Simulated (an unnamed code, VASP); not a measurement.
**Mg3ZnS4: VASP beside the unnamed code**

File INCAR:

```
  PREC = Accurate
  ENCUT = 600
  EDIFF = 1E-7
  ISMEAR = 0
  SIGMA = 0.1
  LREAL = False
  LASPH = True
  NELM = 120
  ALGO = Normal
  ISIF = 3
  LWAVE = False
  LCHARG = False
  GGA = PE
  IBRION = 2
  NSW = 90
  EDIFFG = -0.04
  GGA_COMPAT = False
  NELMIN = 4
```

KPOINTS

```
regular mesh
0
Gamma
  4 4 6
```

The input POSCAR:

```
Mg3ZnS4
1.0
    3.6807068504     -5.2006488785      0.0000000000
    3.6807068504      5.2006488785      0.0000000000
    0.0000000000      0.0000000000      3.6879509424
Mg Zn S
3 1 4
Direct
    0.0000000000      0.5000000000      0.0000000000
    0.5000000000      0.0000000000      0.0000000000
    0.5000000000      0.5000000000      0.5000000000
    0.0000000000      0.0000000000      0.5000000000
    0.7539746137      0.7539746137      0.0000000000
    0.7516660769      0.2483339231      0.5000000000
    0.2460253863      0.2460253863      0.0000000000
    0.2483339231      0.7516660769      0.5000000000
```

Input for the unnamed code:

```yaml
crystal:
  lattice:
    - [3.6807068504, -5.2006488785, 0.0]
    - [3.6807068504, 5.2006488785, 0.0]
    - [0.0, 0.0, 3.6879509424]
  atoms:
    - { symbol: Mg, position: [0.0, 0.5, 0.0] }
    - { symbol: Mg, position: [0.5, 0.0, 0.0] }
    - { symbol: Mg, position: [0.5, 0.5, 0.5] }
    - { symbol: Zn, position: [0.0, 0.0, 0.5] }
    - { symbol: S, position: [0.7539746137, 0.7539746137, 0.0] }
    - { symbol: S, position: [0.7516660769, 0.2483339231, 0.5] }
    - { symbol: S, position: [0.2460253863, 0.2460253863, 0.0] }
    - { symbol: S, position: [0.2483339231, 0.7516660769, 0.5] }
basis:
  ecutwfc: 420
kpoints:
  mp_grid: { grid: [4, 4, 6] }
hamiltonian:
  xc: pbe
scf:
  occupations: { method: gaussian, width: 0.1 }
  lower_state_search: "off"
output:
  forces: true
  stress: true
  eigenvalues: true
relax:
  adjacent_minimum: "off"
  f_tol: 0.04
  max_steps: 70
  cell: { stress_tol: 0.4 }
```

Alike in both runs: task relaxation of cell and atoms; functional PBE; k mesh 4 × 4 × 6; occupations gaussian, width 0.1 eV; no spin polarisation.

|  | VASP | unnamed code |
| --- | --- | --- |
| version | VASP 6.6.1 | unnamed code |
| potentials or method | VASP PAW PBE potentials, release 64 (Mg, Zn, S) | scalar-relativistic, plane waves, PAW |
| plane-wave cutoff (eV) | 600 | 420 |
| valence electrons in the cell | 42 | 66 |

```tsv
	VASP	unnamed code	unnamed code less VASP
gap on the k mesh at the Fermi level, each at its own relaxed structure (eV)	1.24	1.25	+0.005
relaxed volume (Å³/atom)	17.52	17.60	+0.071
relaxed length of the cell vector where the two differ most in proportion (Å)	6.359	6.368	+0.0088
```

VASP's potentials hold 42 valence electrons a cell and the unnamed code's 66, so a difference there can come from the potentials and not from the codes.

Time and hardware:

- unnamed code: 68 s of wall time on 1 thread of an Intel Xeon at 2.5 GHz (Skylake/Cascade Lake), started by `dft run input.yaml --threads 1 --pin off --max-ram 2560MiB --backend cpu --events-out ev --progress --plain --runs-dir out`.

Each time is that of a single run on a shared host, so it is rough. The unnamed code's time covers its whole relaxation, of 3 steps. The unnamed code was a development build.
